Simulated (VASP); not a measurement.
# Ta (C2/m) in VASP: single point with r2SCAN

Aim: the single point of Ta with r2SCAN.

Everything below comes from runs of VASP 6.6.1. Logs are shortened: lines on timing, memory, paths and dates and some standing lists are left out, and cuts for length are marked.

## (1) The cell of the first run

Symmetry: C2/m, No. 12, monoclinic system. The conventional cell has a = 4.936 Å, b = 2.902 Å, c = 3.517 Å, α = 90.00°, β = 134.40°, γ = 90.00°. Within 3.8 Å of Ta (site symmetry 2/m) lie 14 Ta at 2.86 to 3.53 Å.

## (2) Single point, r2SCAN

File POSCAR:

```
Ta
1.0
    2.8722955478     -0.0171936637      0.4143270272
   -1.4510379235      2.5132714072      0.0000000000
    1.7885720352      1.0326325460      2.8473201123
Ta
1
Direct
    0.0000000000      0.0000000000      0.0000000000
```

File INCAR.step1:

```
PREC     = Accurate       # precision mode
ENCUT    = 550            # plane-wave cutoff, eV
ISMEAR   = 0              # smearing method
SIGMA    = 0.1            # smearing width, eV
LREAL    = False          # projectors in reciprocal space
LASPH    = True           # aspherical terms in the spheres
NELM     = 120            # most SCF steps
ISYM     = 0            
NBANDS   = 12             # bands
GGA      = PE             # functional
ALGO     = Normal         # electronic algorithm
EDIFF    = 1E-5           # SCF threshold, eV
LWAVE    = True           # write WAVECAR
LCHARG   = False          # write CHGCAR
GGA_COMPAT= False
```

File INCAR.step2:

```
PREC     = Accurate       # precision mode
ENCUT    = 550            # plane-wave cutoff, eV
EDIFF    = 1E-6           # SCF threshold, eV
ISMEAR   = 0              # smearing method
SIGMA    = 0.1            # smearing width, eV
LREAL    = False          # projectors in reciprocal space
LASPH    = True           # aspherical terms in the spheres
NELM     = 120            # most SCF steps
ALGO     = Normal         # electronic algorithm
ISIF     = 2              # what is computed and relaxed
LWAVE    = False          # write WAVECAR
LCHARG   = False          # write CHGCAR
METAGGA  = R2SCAN         # meta-GGA
LMIXTAU  = True         
ISYM     = 0            
NBANDS   = 12             # bands
ISTART   = 1            
GGA_COMPAT= False
```

File KPOINTS:

```
regular mesh
0
Gamma
  12 12 14
```

Potentials or basis: VASP PAW PBE potentials, release 64 (Ta_pv).

Launch:

```
$ cat potpaw_PBE.64/Ta_pv/POTCAR > POTCAR
$ cp INCAR.step1 INCAR
$ mpirun -np 1 vasp_std > vasp.out
$ cp INCAR.step2 INCAR
$ mpirun -np 1 vasp_std > vasp.out
```

OUTCAR:

```text
PREC = Accurate
   ENCUT = 550
   EDIFF = 1E-6
   ISMEAR = 0
   LREAL = False
   LASPH = True
   NELM = 120
   ISIF = 2
   METAGGA = R2SCAN
   ISYM = 0
   ISTART = 1

 ion  position               nearest neighbor table
   1  0.000  0.000  0.000-

IMPORTANT INFORMATION: All symmetrisations will be switched off!
NOSYMM: (Re-)initialisation of all symmetry stuff for point group C_1.

----------------------------------------------------------------------------------------

                                     Primitive cell

  volume of cell :      18.0001

  direct lattice vectors                    reciprocal lattice vectors
     2.872295548 -0.017193664  0.414327027     0.397558882  0.229530727 -0.332974011
    -1.451037923  2.513271407  0.000000000     0.026488975  0.413181204 -0.166487005
     1.788572035  1.032632546  2.847320112    -0.057850675 -0.033400103  0.399660062

  length of vectors
     2.902075847  2.902075847  3.517463820     0.567105908  0.446249142  0.405204186

  position of ions in fractional coordinates (direct lattice)
     0.000000000  0.000000000  0.000000000

  ion indices of the primitive-cell ions
   primitive index   ion index
                 1           1

----------------------------------------------------------------------------------------

 KPOINTS: regular mesh

Automatic generation of k-mesh.
 Grid dimensions read from file:
 generate k-points for:   12   12   14

 Generating k-lattice:

  Cartesian coordinates                     Fractional coordinates (reciprocal lattice)
     0.033129907  0.019127561 -0.027747834     0.083333333  0.000000000 -0.000000000
     0.002207415  0.034431767 -0.013873917    -0.000000000  0.083333333 -0.000000000
    -0.004132191 -0.002385722  0.028547147    -0.000000000  0.000000000  0.071428571

  Length of vectors
     0.047258826  0.037187428  0.028943156

  Shift w.r.t. Gamma in fractional coordinates (k-lattice)
     0.000000000  0.000000000  0.000000000

 Subroutine IBZKPT returns following result:
 ===========================================

 Found   1012 irreducible k-points:

 Following reciprocal coordinates:
            Coordinates               Weight
  0.000000  0.000000  0.000000      1.000000
  0.083333  0.000000  0.000000      2.000000
  0.166667 -0.000000  0.000000      2.000000
  0.250000  0.000000  0.000000      2.000000
  0.333333  0.000000  0.000000      2.000000
  0.416667  0.000000  0.000000      2.000000
[... 16 lines left out ...]
 -0.250000  0.166667  0.000000      2.000000
  0.166667  0.166667  0.000000      2.000000
 [... further k-points ...]
   k-points           NKPTS =   1012   k-points in BZ     NKDIM =   1012   number of bands    NBANDS=     12
   number of dos      NEDOS =    301   number of ions     NIONS =      1
   total plane-waves  NPLWV =  16128
   dimension x,y,z NGX =    24 NGY =   24 NGZ =   28
   dimension x,y,z NGXF=    48 NGYF=   48 NGZF=   56
   ions per type =               1
   NGX,Y,Z   is equivalent  to a cutoff of  13.75, 13.75, 13.23 a.u.
   NGXF,Y,Z  is equivalent  to a cutoff of  27.50, 27.50, 26.47 a.u.
 SYSTEM =  unknown system
   PREC   = accura    normal or accurate (medium, high low for compatibility)
   ISTART =      1    job   : 0-new  1-cont  2-samecut
   ICHARG =      0    charge: 1-file 2-atom 10-const
   ISPIN  =      1    spin polarized calculation?
   LNONCOLLINEAR =      F non collinear calculations
   LSORBIT =      F    spin-orbit coupling
   LASPH  =      T    aspherical Exc in radial PAW
   ENCUT  =  550.0 eV  40.42 Ry    6.36 a.u.   5.55  5.55  6.73*2*pi/ulx,y,z
   NELM   =    120;   NELMIN=  2; NELMDL=  0     # of ELM steps
   EDIFF  = 0.1E-05   stopping-criterion for ELM
   LREAL  =      F    real-space projection
   EDIFFG = 0.1E-04   stopping-criterion for IOM
   NSW    =      0    number of steps for IOM
   IBRION =     -1    ionic relax: 0-MD 1-quasi-New 2-CG
   NFREE  =      0    steps in history (QN), initial steepest desc. (CG)
   ISIF   =      2    stress and relaxation
   ISYM   =      0    0-nonsym 1-usesym 2-fastsym
   POTIM  = 0.5000    time-step for ionic-motion
   TEBEG  =    0.0;   TEEND  =   0.0 temperature during run
   PSTRESS=    0.0 pullay stress
   NELECT =      11.0000    total number of electrons
   NUPDOWN=      -1.0000    fix difference up-down
   EMIN   =  10.00;   EMAX   =-10.00  energy-range for DOS
   EFERMI =   0.00;   METHOD = LEGACY
   ISMEAR =     0;   SIGMA  =   0.10  broadening in eV -4-tet -1-fermi 0-gaus
   EFERMI_NEDOS =   21; number of points for ismear=-14 and -15
   IALGO  =     38    algorithm
   IMIX   =      4    mixing-type and parameters
     AMIX     =   0.40;   BMIX     =  1.00
     AMIX_MAG =   1.60;   BMIX_MAG =  1.00
  volume/ion in A,a.u.               =      18.00       121.47
  Fermi-wavevector in a.u.,A,eV,Ry     =   1.389252  2.625305 26.259526  1.930021
  Thomas-Fermi vector in A             =   2.513300
   LORBIT       =      0    0 simple, 1 ext, 2 COOP (PROOUT), +10 PAW based schemes
   METAGGA = R2SCAN    functional components
   LHFCALC =     F    Hartree Fock is set to
   AEXX    =    0.0000 exact exchange contribution
   IVDW    =     0    specifies the selected vdW correction
   LEPSILON=     F    determine dielectric tensor
   LRPA    =     F    only Hartree local field effects (RPA)
 non-spin polarized calculation
 Gauss-broadening in eV      SIGMA  =   0.10
  energy-cutoff  :      550.00
  volume of cell :       18.00
 maximum number of plane-waves:       543
 NGX is ok and might be reduce to    24

 number of electron      11.0000000 magnetization

 Free energy of the ion-electron system (eV)
  ---------------------------------------------------
  ext. energy  EPLUGINS =         0.00000000
  ---------------------------------------------------
  free energy    TOTEN  =       -48.47495769 eV

  energy without entropy =      -48.47151209  energy(sigma->0) =      -48.47323489

 E-fermi :   5.5523     XC(G=0): -13.7600

 val. band max:        5.5432878320   @ k =   0.3333   0.5000   0.2857
 cond. band min:       5.5550641507   @ k =  -0.1667   0.1667  -0.3571
 fundamental gap:      0.0117763187
 Fermi energy:         5.5523276712

 k-point     1 :       0.0000    0.0000    0.0000
  band No.  band energies     occupation
      1     -28.9507      2.00000
      2     -28.8783      2.00000
      3     -28.7867      2.00000
      4      -2.9844      2.00000
      5       4.5718      2.00000
      6       7.3965      0.00000
      7       7.4035      0.00000
      8       7.7006      0.00000
      9      11.1904      0.00000
     10      17.4842      0.00000
     11      20.0009      0.00000
     12      20.3231      0.00000

 k-point     2 :       0.0833    0.0000    0.0000
  band No.  band energies     occupation
      1     -29.0317      2.00000
      2     -28.9613      2.00000
      3     -28.8218      2.00000
      4      -2.4289      2.00000
      5       4.6968      2.00000
      6       6.9126      0.00000
      7       7.5150      0.00000
      8       7.8698      0.00000
      9      10.8988      0.00000
     10      17.4841      0.00000
     11      20.8079      0.00000
     12      21.1783      0.00000

 k-point     3 :       0.1667   -0.0000    0.0000
  band No.  band energies     occupation
      1     -29.2581      2.00000
      2     -29.1519      2.00000
      3     -28.9185      2.00000
      4      -0.9332      2.00000
      5       5.1488      2.00000
      6       5.6097      0.41731
      7       7.8104      0.00000
      8       8.5301      0.00000
      9      10.2686      0.00000
     10      17.4837      0.00000
     11      22.1827      0.00000
     12      22.6709      0.00000

 k-point     4 :       0.2500    0.0000    0.0000
  band No.  band energies     occupation
      1     -29.5221      2.00000
      2     -29.3912      2.00000
      3     -29.0518      2.00000
      4       0.9166      2.00000
      5       4.0346      2.00000
      6       6.1285      0.00000
      7       8.4904      0.00000
      8       9.3128      0.00000
      9       9.6041      0.00000
     10      17.4836      0.00000
     11      21.5123      0.00000
     12      22.9842      0.00000

 k-point     5 :       0.3333    0.0000    0.0000
  band No.  band energies     occupation
      1     -29.7262      2.00000
      2     -29.6208      2.00000
      3     -29.1864      2.00000
      4       1.9012      2.00000
      5       2.6738      2.00000
      6       7.7131      0.00000
      7       9.3619      0.00000
      8       9.7089      0.00000
      9      10.8709      0.00000
     10      17.4832      0.00000
     11      19.9113      0.00000
     12      22.8811      0.00000
[... 228 lines left out ...]
      1     -29.1948      2.00000
      2     -29.0197      2.00000
      3     -28.9002      2.00000
      4      -1.6547      2.00000
      5       4.6897      2.00000
      6       6.3388      0.00000
      7       7.5535      0.00000
      8       8.3437      0.00000
      9      10.3078      0.00000
     10      17.4840      0.00000
     11      21.8653      0.00000
     12      22.8328      0.00000

 k-point    22 :       0.0833    0.1667    0.0000
  band No.  band energies     occupation
      1     -29.4474      2.00000
      2     -29.1667      2.00000
      3     -28.9419      2.00000
      4      -0.3326      2.00000
      5       4.5521      2.00000
      6       5.3725      1.98900
      7       8.5784      0.00000
      8       9.0225      0.00000
      9      10.1574      0.00000
     10      17.4834      0.00000
     11      20.5925      0.00000
     12      24.1870      0.00000

 k-point    23 :      -0.2500    0.1667    0.0000
  band No.  band energies     occupation
      1     -29.4474      2.00000
      2     -29.1667      2.00000
      3     -28.9419      2.00000
      4      -0.3326      2.00000
      5       4.5521      2.00000
      6       5.3725      1.98900
      7       8.5784      0.00000
      8       9.0225      0.00000
      9      10.1574      0.00000
     10      17.4834      0.00000
     11      20.5925      0.00000
     12      24.1870      0.00000

 k-point    24 :       0.1667    0.1667    0.0000
  band No.  band energies     occupation
      1     -29.6689      2.00000
      2     -29.3694      2.00000
      3     -29.0673      2.00000
      4       1.3037      2.00000
      5       4.2571      2.00000
      6       5.0259      2.00000
      7       8.4041      0.00000
      8      10.1264      0.00000
      9      10.7081      0.00000
     10      17.4829      0.00000
     11      20.2058      0.00000
     12      23.1431      0.00000

 [... further k-points ...]

------------------------ aborting loop because EDIFF is reached ----------------------------------------

  FORCE on cell =-STRESS in cart. coord.  units (eV):
  Direction    XX          YY          ZZ          XY          YZ          ZX
  --------------------------------------------------------------------------------------
  -------------------------------------------------------------------------------------
  Total        0.1723055      1.3351865      0.0698240     -1.0071038     -0.0381115     -0.0659860
  in kB       15.3368280    118.8442837      6.2149989    -89.6418088     -3.3922827     -5.8733787
  external PRESSURE =      46.7987035 kB  Pullay stress =       0.0000000 kB

 VOLUME and BASIS-vectors are now :
 -----------------------------------------------------------------------------
  energy-cutoff  :      550.00
  volume of cell :       18.00
      direct lattice vectors                 reciprocal lattice vectors
     2.872295548 -0.017193664  0.414327027     0.397558882  0.229530727 -0.332974011
    -1.451037923  2.513271407  0.000000000     0.026488975  0.413181204 -0.166487005
     1.788572035  1.032632546  2.847320112    -0.057850675 -0.033400103  0.399660062

 POSITION                                       TOTAL-FORCE (eV/Angst)
 -----------------------------------------------------------------------------------
      0.00000      0.00000      0.00000         0.000000      0.000000      0.000000
 -----------------------------------------------------------------------------------
    total drift:                                0.000000      0.000000      0.000000

  FREE ENERGIE OF THE ION-ELECTRON SYSTEM (eV)
  ---------------------------------------------------
  free  energy   TOTEN  =       -48.4749576854 eV

  energy  without entropy=      -48.4715120853  energy(sigma->0) =      -48.47323489
```

Run time: 17 min. Hardware: 1 thread of Oxide Virtual Turin-like, shared host; peak memory 0.31 GiB.

Results:

```yaml
Free_energy: -48.4750 eV
Pressure: 4.7 GPa
Band_gap_on_the_k_mesh: zero (an odd number of electrons rules out a gap without spin polarisation)
```

Caveat: the stress differs along the axes, from 1 to 12 GPa; the PAW data sets were made with another functional, which shifts forces and pressure a little; spin-orbit coupling is left out, which moves the levels of the heavy elements.
